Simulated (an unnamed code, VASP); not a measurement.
Two plane-wave programs on Si3Ge

```
CELL_PARAMETERS angstrom
2.69521 -4.36410 0.00000
2.69521 4.36410 0.00000
0.00000 0.00000 2.72490
ATOMIC_POSITIONS crystal
Si 0.00000 0.50000 0.00000
Si 0.50000 0.00000 0.00000
Si 0.50000 0.50000 0.50000
Ge 0.00000 0.00000 0.50000
```

Alike in both runs: functional PBE; k mesh 10 × 10 × 16; occupations gaussian, width 0.1 eV; no spin polarisation.

The unnamed code relaxed the structure, and its values are those at the end. VASP's run is a single point on that final structure, the one shown.

```csv
,VASP,unnamed code
version,VASP 6.6.1,unnamed code
potentials or method,"VASP PAW PBE potentials, release 64 (Si, Ge_d)","scalar-relativistic, plane waves, PAW"
plane-wave cutoff (eV),500,420
valence electrons in the cell,26,26
```

```csv
,VASP,unnamed code,unnamed code less VASP
gap on the k mesh at the Fermi level (eV),none,none,-
pressure (GPa),-0.1,0.0,+0.07
```

A gap of «none» marks a metal or a gap that the smearing closes. The functional is the same, so the differences come from potentials, cutoffs and numerics.

Run times:

|  | unnamed code | VASP |
| --- | --- | --- |
| wall time | 5.7 min | not given |
| run on | 1 thread | 1 core |
| processor | Intel Xeon at 2.7 GHz | Intel Xeon Platinum 8375C (Ice Lake) |
| launch command | `dft run input.yaml --threads 1 --pin off --max-ram 2560MiB --backend cpu --events-out ev --progress --plain --runs-dir out` | `mpirun -np 1 vasp_std > vasp.out` |

Each time is that of a single run on a shared host, so it is rough. The unnamed code's time covers its whole relaxation, of 16 steps. The unnamed code was a development build.
